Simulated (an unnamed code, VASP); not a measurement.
## SnTe in VASP and in the unnamed code

```xyz
4
Lattice="5.4359 0.0000 0.0000 -2.7180 4.7077 0.0000 0.0000 0.0000 6.5282" Properties=species:S:1:pos:R:3 pbc="T T T"
Sn    0.0000    3.1384   -0.3028
Sn    2.7180    1.5692    2.9613
Te    0.0000    3.1384    2.7574
Te    2.7180    1.5692    6.0215
```

Alike in both runs: functional PBE; k mesh 9 × 9 × 5; occupations fermi-dirac, width 0.05 eV; no spin polarisation.

The unnamed code relaxed the structure, and its values are those at the end. VASP's run is a single point on that final structure, the one shown.

|  | VASP | unnamed code |
| --- | --- | --- |
| version | VASP 6.6.1 | unnamed code |
| potentials or method | VASP PAW PBE potentials, release 64 (Sn_d, Te) | PAW with the unnamed code's default frozen-core files, scalar-relativistic |
| plane-wave cutoff (eV) | 500 | 420 |
| valence electrons in the cell | 40 | 60 |

|  | VASP | unnamed code | unnamed code less VASP |
| --- | --- | --- | --- |
| pressure (GPa) | 0.0 | 0.0 | +0.01 |

VASP's potentials hold 40 valence electrons a cell and the unnamed code's 60, so a difference there can come from the potentials and not from the codes.

Neither program's run includes spin-orbit coupling.

Run times:

- unnamed code: 130 s of wall time on 1 thread (processor not recorded), started by `dft run input.yaml --threads 1 --pin off --max-ram 3072MiB --backend cpu --events-out ev --progress --plain --runs-dir out`.

Each run was timed once on a host shared with other jobs, which can slow it. The unnamed code's time covers its whole relaxation, of 17 steps. The unnamed code was a development build.
